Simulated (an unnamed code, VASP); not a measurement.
## Two plane-wave programs on Ta2Mo3

INCAR

```
ALGO     = Normal         # electronic algorithm
DIPOL    = 0.5 0.5 0.500
EDIFF    = 1E-6           # SCF threshold, eV
ENCUT    = 400            # plane-wave cutoff, eV
GGA      = PE             # functional
GGA_COMPAT= False        
IDIPOL   = 3            
ISIF     = 2              # what is computed and relaxed
ISMEAR   = -1             # smearing method
LASPH    = True           # aspherical terms in the spheres
LCHARG   = True           # write CHGCAR
LDIPOL   = True         
LELF     = True           # ELF
LREAL    = False          # projectors in reciprocal space
LVACPOTAV= True         
LVHAR    = True         
LWAVE    = False          # write WAVECAR
NBANDS   = 40             # bands
NELM     = 120            # most SCF steps
NELMDL   = -8           
PREC     = Accurate       # precision mode
SIGMA    = 0.05           # smearing width, eV
```

Contents of KPOINTS:

```
k-points
0
Gamma
  10 10 1
```

POSCAR

```
Ta2Mo3
1.0
    2.8314752416      0.0000000000      0.0000000000
   -1.0012210033      2.6485483848      0.0000000000
    0.0000000000      0.0000000000     23.9199779266
Mo Ta
3 2
Direct
    0.0000000000      0.0000000000      0.3135454398
    0.0000000000      0.0000000000      0.5000000000
    0.0000000000      0.0000000000      0.6864545602
    0.5000000000      0.5000000000      0.4067727199
    0.5000000000      0.5000000000      0.5932272801
```

Contents of input.yaml:

```yaml
crystal:
  lattice:
    - [2.8314752416, 0.0, 0.0]
    - [-1.0012210033, 2.6485483848, 0.0]
    - [0.0, 0.0, 23.9199779266]
  atoms:
    - { symbol: Mo, position: [0.0, 0.0, 0.3135454398] }
    - { symbol: Ta, position: [0.5, 0.5, 0.4067727199] }
    - { symbol: Mo, position: [0.0, 0.0, 0.5] }
    - { symbol: Ta, position: [0.5, 0.5, 0.5932272801] }
    - { symbol: Mo, position: [0.0, 0.0, 0.6864545602] }
hamiltonian:
  xc: pbe
  pseudopotentials: { kind: paw }
kpoints:
  mp_grid: { grid: [10, 10, 1] }
scf:
  occupations: { method: fermi_dirac, width: 0.05 }
output:
  forces: true
  eigenvalues: true
efield:
  axis: 3
  dipole_correction: true
  ramp_width: 0.04
```

Alike in both runs: task single point; functional PBE; k mesh 10 × 10 × 1; occupations fermi-dirac, width 0.05 eV; no spin polarisation.

|  | VASP | unnamed code |
| --- | --- | --- |
| version | VASP 6.6.1 | unnamed code |
| potentials or method | VASP PAW PBE potentials, release 64 (Mo_sv, Ta_pv) | unnamed-code PAW |
| plane-wave cutoff (eV) | 400 | 420 |
| valence electrons in the cell | 64 | 68 |

|  | VASP | unnamed code | unnamed code less VASP |
| --- | --- | --- | --- |
| gap on the k mesh at the Fermi level (eV) | none | none | - |
| rms of the force components (eV/Å) | 0.276 | 0.280 | +0.0035 |
| work function, face that differs most (eV) | 4.52 | 4.52 | +0.004 |

A gap of «none» marks a metal or a gap that the smearing closes. The functional is the same, so the differences come from potentials, cutoffs and numerics. VASP's potentials hold 64 valence electrons a cell and the unnamed code's 68, so a difference there can come from the potentials and not from the codes.

Spin-orbit coupling is off throughout.

How long it took:

- unnamed code: 5.4 s of wall time on 4 threads of an Arm Neoverse V2, started by `dft run input.yaml --threads 4 --pin off --max-ram 11264MiB --backend cpu --events-out ev --progress --plain --runs-dir out`.

Each run was timed once on a shared host, so it is rough. A run may also have computed things that aren't shown. The unnamed code was a development build. These times show the scale of the cost.
